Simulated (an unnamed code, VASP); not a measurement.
**Two plane-wave programs on C**

File INCAR:

```
PREC = Accurate
ENCUT = 1000
EDIFF = 1E-6
ISMEAR = 0
SIGMA = 0.05
LREAL = Auto
LASPH = T
NELM = 120
ALGO = Normal
ISIF = 2
LWAVE = F
LCHARG = T
GGA = PS
LELF = T
LVHAR = T
NBANDS = 43
GGA_COMPAT = F
```

The input KPOINTS:

```
Automatic mesh
0
Gamma
  6 6 6
```

The input POSCAR:

```
C
1.0
    0.0000000000      3.5537981836     -3.5537981836
   -3.5537981836      0.0000000000     -3.5537981836
   -3.5537981836      3.5537981836      0.0000000000
C
15
Direct
    0.2500000000      0.7500000000      0.2500000000
    0.7500000000      0.2500000000      0.2500000000
    0.2500000000      0.2500000000      0.2500000000
    0.7500000000      0.7500000000      0.7500000000
    0.2500000000      0.7500000000      0.7500000000
    0.7500000000      0.2500000000      0.7500000000
    0.2500000000      0.2500000000      0.7500000000
    0.8750000000      0.3750000000      0.3750000000
    0.3750000000      0.3750000000      0.3750000000
    0.8906250000      0.8906250000      0.3906250000
    0.3750000000      0.8750000000      0.3750000000
    0.8750000000      0.3750000000      0.8750000000
    0.3750000000      0.3750000000      0.8750000000
    0.8750000000      0.8750000000      0.8750000000
    0.3750000000      0.8750000000      0.8750000000
```

Input for the unnamed code:

```yaml
crystal:
  lattice:
    - [0.0, 3.5537981836, -3.5537981836]
    - [-3.5537981836, 0.0, -3.5537981836]
    - [-3.5537981836, 3.5537981836, 0.0]
  atoms:
    - { symbol: C, position: [0.25, 0.75, 0.25] }
    - { symbol: C, position: [0.75, 0.25, 0.25] }
    - { symbol: C, position: [0.25, 0.25, 0.25] }
    - { symbol: C, position: [0.75, 0.75, 0.75] }
    - { symbol: C, position: [0.25, 0.75, 0.75] }
    - { symbol: C, position: [0.75, 0.25, 0.75] }
    - { symbol: C, position: [0.25, 0.25, 0.75] }
    - { symbol: C, position: [0.875, 0.375, 0.375] }
    - { symbol: C, position: [0.375, 0.375, 0.375] }
    - { symbol: C, position: [0.890625, 0.890625, 0.390625] }
    - { symbol: C, position: [0.375, 0.875, 0.375] }
    - { symbol: C, position: [0.875, 0.375, 0.875] }
    - { symbol: C, position: [0.375, 0.375, 0.875] }
    - { symbol: C, position: [0.875, 0.875, 0.875] }
    - { symbol: C, position: [0.375, 0.875, 0.875] }
basis:
  ecutwfc: 420
kpoints:
  mp_grid: { grid: [6, 6, 6] }
hamiltonian:
  xc: pbesol
  pseudopotentials: { kind: paw, paw: { folder: soft_1 } }
scf:
  occupations: { method: gaussian, width: 0.05 }
output:
  forces: true
  stress: true
  eigenvalues: true
  write_density: true
  write_potential: true
  elf: true
  volumetric_format: npy
```

Change from the starting cell: C vacancy; atom 10 moved -0.125 of the way to it and +0.000 Å across, host rigid.

Alike in both runs: task single point; functional PBEsol; k mesh 6 × 6 × 6; occupations gaussian, width 0.05 eV; no spin polarisation.

```csv
,VASP,unnamed code
version,VASP 6.6.1,unnamed code
potentials or method,"VASP PAW PBE potentials, release 64 (C_h)","scalar-relativistic, plane waves, PAW"
plane-wave cutoff (eV),1000,420
valence electrons in the cell,60,60
```

VASP gave:

* gap on the k mesh at the Fermi level (eV): none
* rms of the force components (eV/Å): 0.646

Question: Which values does the unnamed code return?

Answer: gap on the k mesh at the Fermi level (eV): none; rms of the force components (eV/Å): 0.648.

VASP's potentials were made for PBE, not for PBEsol, and the unnamed code warns of the same on its side. Atom by atom the forces differ by 0.004 eV/Å (rms over components). A gap of «none» marks a metal or a gap that the smearing closes.

How long it took:

|  | unnamed code | VASP |
| --- | --- | --- |
| wall time | 8.4 s | not given |
| run on | 4 threads | 1 core |
| processor | Arm Neoverse N1 | Intel Xeon Platinum 8488C (Sapphire Rapids) |
| launch command | `dft run input.yaml --threads 4 --pin off --max-ram 8192MiB --backend cpu --events-out ev --progress --plain --runs-dir out` | `mpirun -np 1 vasp_std > vasp.out` |

Each run was timed once on a shared host, so it is rough. A time includes anything else that the run computed. The unnamed code was a development build.
